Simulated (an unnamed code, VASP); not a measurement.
## BaTiO3 in VASP and in the unnamed code

```
Ba Ti O
1.0
     4.01049    0.00000    0.00000
     0.00000    2.85584    2.86465
     0.00000   -2.85584    2.86465
Ba Ti O
1 1 3
Direct
  0.00000 0.00000 0.00000
  0.50000 0.50790 0.50790
  0.00000 0.49210 0.49210
  0.50000 0.50251 0.99371
  0.50000 0.99371 0.50251
```

Change from the starting cell: volume scaled by 1.02, PAW files.

Alike in both runs: task electric field gradients; functional PBE; k mesh 8 × 8 × 8; occupations fermi-dirac, width 0.05 eV; no spin polarisation.

|  | VASP | unnamed code |
| --- | --- | --- |
| version | VASP 6.6.1 | unnamed code |
| potentials or method | VASP PAW PBE potentials, release 64 (Ba_sv, Ti_sv, O_h) | PAW with the unnamed code's default frozen-core files, scalar-relativistic |
| plane-wave cutoff (eV) | 1000 | 420 |
| valence electrons in the cell | 40 | 40 |

|  | VASP | unnamed code | unnamed code less VASP |
| --- | --- | --- | --- |
| rms of the force components (eV/Å) | 0.111 | 0.115 | +0.0034 |
| size of Vzz on the site where it differs most (V/Å²) | 26.0 | 26.8 | +0.78 |

Atom by atom the forces differ by 0.006 eV/Å (rms over components). With one functional, cell and mesh, what is left measures potentials, basis and numerics.

Neither program's run includes spin-orbit coupling.

Run times:

|  | VASP | unnamed code |
| --- | --- | --- |
| wall time | not given | 16 s |
| run on | 1 core | 2 threads |
| processor | Intel Xeon Platinum 8375C (Ice Lake) | Arm Neoverse V1 |
| launch command | `mpirun -np 1 vasp_std > vasp.out` | `dft run input.yaml --threads 2 --pin off --max-ram 6144MiB --backend cpu --events-out ev --progress --plain --runs-dir out` |

Each time is that of a single run on a host shared with other jobs, which can slow it. A time includes anything else that the run computed. The unnamed code was a development build. These times show the scale of the cost.
